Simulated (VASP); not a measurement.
# TaSb (rocksalt type) (Fm-3m) in VASP: further runs, part 2 of 2

VASP 6.6.1. The steps go on from the part before.

**3. Single point, LDA (21.27 Å³/atom)**

This run uses another cell than the first one, of 21.27 Å³/atom.

Input file INCAR:

```
PREC     = Accurate       # precision mode
ENCUT    = 500            # plane-wave cutoff, eV
EDIFF    = 1E-6           # SCF threshold, eV
ISMEAR   = -1             # smearing method
SIGMA    = 0.05           # smearing width, eV
LREAL    = F              # projectors in reciprocal space
LASPH    = T              # aspherical terms in the spheres
NELM     = 120            # most SCF steps
ALGO     = Normal         # electronic algorithm
ISIF     = 2              # what is computed and relaxed
LWAVE    = F              # write WAVECAR
LCHARG   = F              # write CHGCAR
NBANDS   = 15             # bands
GGA_COMPAT= F
```

Input file KPOINTS:

```
Automatic mesh
0
Gamma
  13 13 13
```

Input file POSCAR:

```
TaSb
1.0
    0.0000000000      2.7707539624      2.7707539624
    2.7707539624      0.0000000000      2.7707539624
    2.7707539624      2.7707539624      0.0000000000
Ta Sb
1 1
Direct
    0.0000000000      0.0000000000      0.0000000000
    0.5000000000      0.5000000000      0.5000000000
```

Potentials or basis: VASP PAW LDA potentials, release 64 (Ta_pv, Sb).

The run is started by

```
> cat potpaw_LDA.64/Ta_pv/POTCAR potpaw_LDA.64/Sb/POTCAR > POTCAR
> mpirun -np 1 vasp_std > vasp.out
```

OUTCAR:

```text
PREC = Accurate
   ENCUT = 500
   EDIFF = 1E-6
   ISMEAR = -1
   LREAL = F
   LASPH = T
   NELM = 120
   ISIF = 2

 ion  position               nearest neighbor table
   1  0.000  0.000  0.000-   2 2.77   2 2.77   2 2.77   2 2.77   2 2.77   2 2.77
   2  0.500  0.500  0.500-   1 2.77   1 2.77   1 2.77   1 2.77   1 2.77   1 2.77

  LATTYP: Found a face centered cubic cell.
 ALAT       =     5.5415079248

  Lattice vectors:

 A1 = (   0.0000000000,   2.7707539624,   2.7707539624)
 A2 = (   2.7707539624,   0.0000000000,   2.7707539624)
 A3 = (   2.7707539624,   2.7707539624,   0.0000000000)

Analysis of symmetry for initial positions (statically):
=====================================================================
 Subroutine PRICEL returns:
 Original cell was already a primitive cell.

 Routine SETGRP: Setting up the symmetry group for a
 face centered cubic supercell.

 Subroutine GETGRP returns: Found 48 space group operations
 (whereof 48 operations were pure point group operations)
 out of a pool of 48 trial point group operations.

The static configuration has the point symmetry O_h .

Analysis of symmetry for dynamics (positions and initial velocities):
[... 166 lines left out ...]
 k-point     1 :       0.0000    0.0000    0.0000
  band No.  band energies     occupation
      1     -26.6091      2.00000
      2     -26.6091      2.00000
      3     -26.6091      2.00000
      4      -4.2696      2.00000
      5       7.2170      2.00000
      6       7.2170      2.00000
      7       7.2170      2.00000
      8       7.9006      1.99999
      9       7.9006      1.99999
     10       9.1110      0.00001
     11       9.1110      0.00001
     12       9.1110      0.00001
     13      13.7053      0.00000
     14      14.8823      0.00000
[... 401 lines left out ...]
      2     -26.6183      2.00000
      3     -26.6158      2.00000
      4      -1.8811      2.00000
      5       2.1923      2.00000
      6       4.4901      2.00000
      7       5.0001      2.00000
      8       8.1697      1.99812
      9       9.1586      0.00001
     10       9.3508      0.00000
     11      12.3398      0.00000
     12      12.4386      0.00000
     13      14.0341      0.00000
     14      16.0538      0.00000
     15      17.1551      0.00000

 [... further k-points ...]
[... 5 lines left out ...]
  --------------------------------------------------------------------------------------
  -------------------------------------------------------------------------------------
  Total        0.1524086      0.1524086      0.1524086     -0.0000000     -0.0000000      0.0000000
  in kB        5.7397906      5.7397906      5.7397906     -0.0000000     -0.0000000      0.0000000
  external PRESSURE =       5.7397906 kB  Pullay stress =       0.0000000 kB

 VOLUME and BASIS-vectors are now :
 -----------------------------------------------------------------------------
  energy-cutoff  :      500.00
  volume of cell :       42.54
      direct lattice vectors                 reciprocal lattice vectors
     0.000000000  2.770753962  2.770753962    -0.180456297  0.180456297  0.180456297
     2.770753962  0.000000000  2.770753962     0.180456297 -0.180456297  0.180456297
     2.770753962  2.770753962  0.000000000     0.180456297  0.180456297 -0.180456297

 POSITION                                       TOTAL-FORCE (eV/Angst)
 -----------------------------------------------------------------------------------
      0.00000      0.00000      0.00000         0.000000     -0.000000      0.000000
      2.77075      2.77075      2.77075         0.000000      0.000000      0.000000
 -----------------------------------------------------------------------------------
    total drift:                               -0.000000      0.000000      0.000000

  FREE ENERGIE OF THE ION-ELECTRON SYSTEM (eV)
  ---------------------------------------------------
  free  energy   TOTEN  =       -16.5169061888 eV

  energy  without entropy=      -16.5033656167  energy(sigma->0) =      -16.51013590
```

OSZICAR:

```text
N       E                     dE             d eps       ncg     rms          rms(c)
DAV:   1     0.906554258335E+02    0.90655E+02   -0.74613E+03  2520   0.936E+02
DAV:   2    -0.146868595489E+02   -0.10534E+03   -0.10112E+03  3451   0.243E+02
DAV:   3    -0.172111771846E+02   -0.25243E+01   -0.24947E+01  3087   0.370E+01
DAV:   4    -0.172350878943E+02   -0.23911E-01   -0.23904E-01  3164   0.416E+00
DAV:   5    -0.172355764382E+02   -0.48854E-03   -0.48854E-03  3101   0.584E-01    0.118E+01
DAV:   6    -0.165479271977E+02    0.68765E+00   -0.11616E+00  2842   0.882E+00    0.474E+00
DAV:   7    -0.165251739494E+02    0.22753E-01   -0.89639E-02  3045   0.211E+00    0.238E+00
DAV:   8    -0.165171564551E+02    0.80175E-02   -0.10134E-02  2625   0.603E-01    0.238E-01
DAV:   9    -0.165169222737E+02    0.23418E-03   -0.72161E-04  2891   0.180E-01    0.488E-02
DAV:  10    -0.165169064311E+02    0.15843E-04   -0.66041E-05  3164   0.640E-02    0.210E-02
DAV:  11    -0.165169061888E+02    0.24238E-06   -0.15552E-06  2755   0.106E-02
   1 F= -.16516906E+02 E0= -.16510136E+02  d E =-.135406E-01
```

stdout:

```text
POSCAR found type information on POSCAR TaSb
 POSCAR found :  2 types and       2 ions
 scaLAPACK will be used
 LDA part: xc-table for (Slater(with rela. corr.)+CA(PZ))
 , standard interpolation
 POSCAR, INCAR and KPOINTS ok, starting setup
 FFT: planning ... GRIDC
 FFT: planning ... GRID_SOFT
 FFT: planning ... GRID
 WAVECAR not read
 entering main loop
```

It took 43 s on 1 thread of Intel Xeon (Emerald Rapids), shared host; peak memory 0.19 GiB.

What came out:

| Quantity | Value |
| --- | --- |
| Free energy | -16.5169 eV |
| Pressure | 0.6 GPa |
| Band gap on the k mesh | zero (bands 8 and 9 overlap by 1.48 eV) |

Caveat: spin-orbit coupling is left out, which moves the levels of the heavy elements.

**4. Single point, LDA**

This run uses another cell than the first one, of 21.27 Å³/atom.

Input file INCAR:

```
  PREC = Accurate
  ENCUT = 500
  EDIFF = 1E-6
  ISMEAR = 0
  SIGMA = 0.001
  LREAL = False
  LASPH = True
  NELM = 120
  ALGO = Normal
  ISIF = 2
  LWAVE = False
  LCHARG = False
  GGA = CA
  NBANDS = 15
  GGA_COMPAT = False
```

KPOINTS is that of step 3.

POSCAR is that of step 3.

The run is started by

```
> cat potpaw_LDA.64/Ta_pv/POTCAR potpaw_LDA.64/Sb/POTCAR > POTCAR
> mpirun -np 1 vasp_std > vasp.out
```

Run time: 69 s. Hardware: 1 thread of Intel Xeon 8481C, shared host; peak memory 0.19 GiB.

Results (log left out):

```
Free energy            : -16.5102 eV
Pressure               : 0.6 GPa
Band gap on the k mesh : zero (bands 8 and 9 overlap by 1.48 eV)
```

Levels at points of the mesh, in eV from the Fermi level:
```tsv
k point	band 5	band 6	band 7	band 8	band 9	band 10	band 11	band 12
(0.00, 0.00, 0.00)	-1.29	-1.29	-1.29	-0.61	-0.61	0.60	0.60	0.60
```

Caveat: spin-orbit coupling is left out, which moves the levels of the heavy elements.

**5. Summary**

```tsv
cell	smearing	gap on the mesh (eV)	pressure (GPa)
a = 3.305 Å, angles 60.0°, 2 atoms	fermi-dirac 0.05 eV	none	213.0
a = 3.918 Å, angles 60.0°, 2 atoms	fermi-dirac 0.05 eV	none	0.6
a = 3.918 Å, angles 60.0°, 2 atoms	gaussian 0.001 eV	none	0.6
```

Alike in all rows: task single point; level LDA; potentials or basis VASP PAW LDA potentials, release 64 (Ta_pv, Sb); no spin polarisation; k mesh 13 × 13 × 13; cutoff (eV) 500.

Caveats: spin-orbit coupling is left out, which moves the levels of the heavy elements; the cell stands under pressure (at least some runs).

Total energies depend on the potentials used, so only differences within one code and one set of settings carry meaning.
